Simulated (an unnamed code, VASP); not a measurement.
One calculation of Si3O2, two programs

INCAR

```
PREC = Accurate ; ENCUT = 600
EDIFF = 1E-7 ; ISMEAR = 0
SIGMA = 0.1 ; LREAL = F
LASPH = T ; NELM = 120
ALGO = Normal ; ISIF = 3
LWAVE = F ; LCHARG = F
GGA = PE ; IBRION = 2
NSW = 100 ; EDIFFG = -0.01
GGA_COMPAT = F ; NELMIN = 4
```

The input KPOINTS:

```
regular mesh
0
Gamma
  18 18 4
```

POSCAR

```
Si3O2
1.0
    2.7080414248      0.0000000000      0.0000000000
   -1.3540207124      2.3452326683      0.0000000000
    0.0000000000      0.0000000000     11.9216535706
Si O
3 2
Direct
    0.0000000000      0.0000000000      0.0000000000
    0.3333333333      0.6666666667      0.5913626932
    0.6666666667      0.3333333333      0.4086373068
    0.3333333333      0.6666666667      0.0764822381
    0.6666666667      0.3333333333      0.9235177619
```

Input for the unnamed code:

```yaml
crystal:
  lattice:
    - [2.7080414248, 0.0, 0.0]
    - [-1.3540207124, 2.3452326683, 0.0]
    - [0.0, 0.0, 11.9216535706]
  atoms:
    - { symbol: Si, position: [0.0, 0.0, 0.0] }
    - { symbol: Si, position: [0.3333333333, 0.6666666667, 0.5913626932] }
    - { symbol: Si, position: [0.6666666667, 0.3333333333, 0.4086373068] }
    - { symbol: O, position: [0.3333333333, 0.6666666667, 0.0764822381] }
    - { symbol: O, position: [0.6666666667, 0.3333333333, 0.9235177619] }
basis:
  ecutwfc: 420
kpoints:
  mp_grid: { grid: [18, 18, 4] }
hamiltonian:
  xc: pbe
scf:
  occupations: { method: gaussian, width: 0.1 }
output:
  forces: true
  stress: true
  eigenvalues: true
relax:
  adjacent_minimum: "off"
  f_tol: 0.01
  max_steps: 80
  cell: { stress_tol: 0.05 }
```

Alike in both runs: task relaxation of cell and atoms; functional PBE; k mesh 18 × 18 × 4; occupations gaussian, width 0.1 eV; no spin polarisation.

|  | VASP | unnamed code |
| --- | --- | --- |
| version | VASP 6.6.1 | unnamed code |
| potentials or method | VASP PAW PBE potentials, release 64 (Si, O) | scalar-relativistic, plane waves, PAW |
| plane-wave cutoff (eV) | 600 | 420 |
| valence electrons in the cell | 24 | 24 |

|  | VASP | unnamed code | unnamed code less VASP |
| --- | --- | --- | --- |
| gap on the k mesh at the Fermi level, each at its own relaxed structure (eV) | none | none | - |
| relaxed volume (Å³/atom) | 14.97 | 15.83 | +0.860 |
| relaxed length of the cell vector where the two differ most in proportion (Å) | 11.823 | 12.521 | +0.6979 |

A gap of «none» marks a metal or a gap that the smearing closes. One of these differences is far larger than is usual between the two programs; its cause wasn't traced.

How long it took:

- unnamed code: 257 s of wall time on 1 thread of an Intel Xeon Platinum 8259CL (Skylake/Cascade Lake), started by `dft run input.yaml --threads 1 --pin off --max-ram 2560MiB --backend cpu --events-out ev --progress --plain --runs-dir out`.

Each run was timed once on a shared host, so it is rough. The unnamed code's time covers its whole relaxation, of 14 steps. The unnamed code was a development build.
